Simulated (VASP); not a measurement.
A run of VASP 6.6.1 is set up as follows.

The input INCAR:

```
SYSTEM = Mg
PREC = Accurate
ENCUT = 520
EDIFF = 1E-6
ISMEAR = 1
SIGMA = 0.1
LREAL = .False.
LASPH = .True.
NELM = 120
ALGO = Normal
ISIF = 2
LWAVE = .False.
LCHARG = .True.
LDIPOL = .True.
IDIPOL = 3
DIPOL = 0.5 0.5 0.374
GGA = PS
LELF = .True.
LVHAR = .True.
LVACPOTAV = .True.
NBANDS = 10
GGA_COMPAT = .False.
NELMDL = -8
```

The input KPOINTS:

```
Automatic mesh
0
Gamma
  12 12 1
  0 0 0
```

Contents of POSCAR:

```
Mg
1.0
    3.1406558096      0.0000000000      0.0000000000
   -1.5703279048      2.7198877157      0.0000000000
    0.0000000000      0.0000000000     25.4720565957
Mg
3
Direct
    0.6666666667      0.3333333333      0.2748109472
    0.3333333333      0.6666666667      0.3747320911
    0.6666666667      0.3333333333      0.4733520479
```

Potentials or basis: VASP PAW PBE potentials, release 64 (Mg).

Launch:

```sh
$ cat potpaw_PBE.64/Mg/POTCAR > POTCAR
$ mpirun -np 1 vasp_std > vasp.out
```

**Question.** Predict the largest force.

**Answer.** 0.154 eV/Å.

**Question.** What does it give for the band gap on the k mesh?

**Answer.** Zero (bands 3 and 4 overlap by 1.29 eV).

Forces in eV/Å, atoms in the order of the input:
```
Mg   0.000  0.000 -0.100
Mg   0.000  0.000 -0.054
Mg   0.000  0.000  0.154
```

Caveat: the PAW data sets were made with another functional, which shifts forces and pressure a little.

The PBEsol single point behind this (3 atoms in its input) needed 1.9 min of wall time on one MPI rank of Intel Xeon (Emerald Rapids). The host was shared, so the time is rough.
